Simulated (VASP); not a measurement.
Wanted: the native input for a VASP 6.6.1 run.

```
Task                   : single point
Functional             : LDA
Potentials or basis    : VASP PAW LDA potentials, release 64 (Mg, Al, C)
Cutoff                 : 600 eV
k mesh                 : 4 × 4 × 2
Occupations            : methfessel-paxton, width 0.01 eV
Spin                   : no spin polarisation
Dipole correction      : no
Further INCAR settings : ALGO = Normal; EDIFF = 1e-06; NBANDS = 16
```

The structure of MgAl2C2 lies in POSCAR:

```
MgAl2C2
1.0
    3.3770000000      0.0000000000      0.0000000000
   -1.6885000000      2.9245677900      0.0000000000
    0.0000000000      0.0000000000      5.8170000000
Mg Al C
1 2 2
Direct
   -0.0018275814     -0.0026788089     -0.0039812504
    0.3291275667      0.6704719577      0.3351610012
    0.6711184761      0.3306772342      0.6669856384
    0.3402973592      0.6656698676      0.7168608669
    0.6628482308      0.3371694338      0.2863728574
```

One way to write it, as run:

INCAR

```
PREC = Accurate
ENCUT = 600
EDIFF = 1E-6
ISMEAR = 1
SIGMA = 0.01
LREAL = False
LASPH = True
NELM = 120
ALGO = Normal
ISIF = 2
LWAVE = False
LCHARG = False
GGA = CA
NBANDS = 16
GGA_COMPAT = False
```

KPOINTS

```
regular mesh
0
Gamma
  4 4 2
```

Potentials or basis: VASP PAW LDA potentials, release 64 (Mg, Al, C).

Run with:

```console
$ cat potpaw_LDA.64/Mg/POTCAR potpaw_LDA.64/Al/POTCAR potpaw_LDA.64/C/POTCAR > POTCAR
$ mpirun -np 1 vasp_std > vasp.out
```

It gave:

```yaml
Pressure: -2.3 GPa
Largest_force: 1.813 eV/Å
Band_gap_on_the_k_mesh: 1.97 eV (least direct gap 3.07 eV)
```

Caveat: the k points lie up to 0.54 Å⁻¹ apart; forces of over 1 eV/Å act on the atoms, so gaps and moduli don't describe the material at rest.

Run time: 18 s on 1 thread of Intel Xeon 8259CL, on a shared host, peak memory 0.17 GiB.
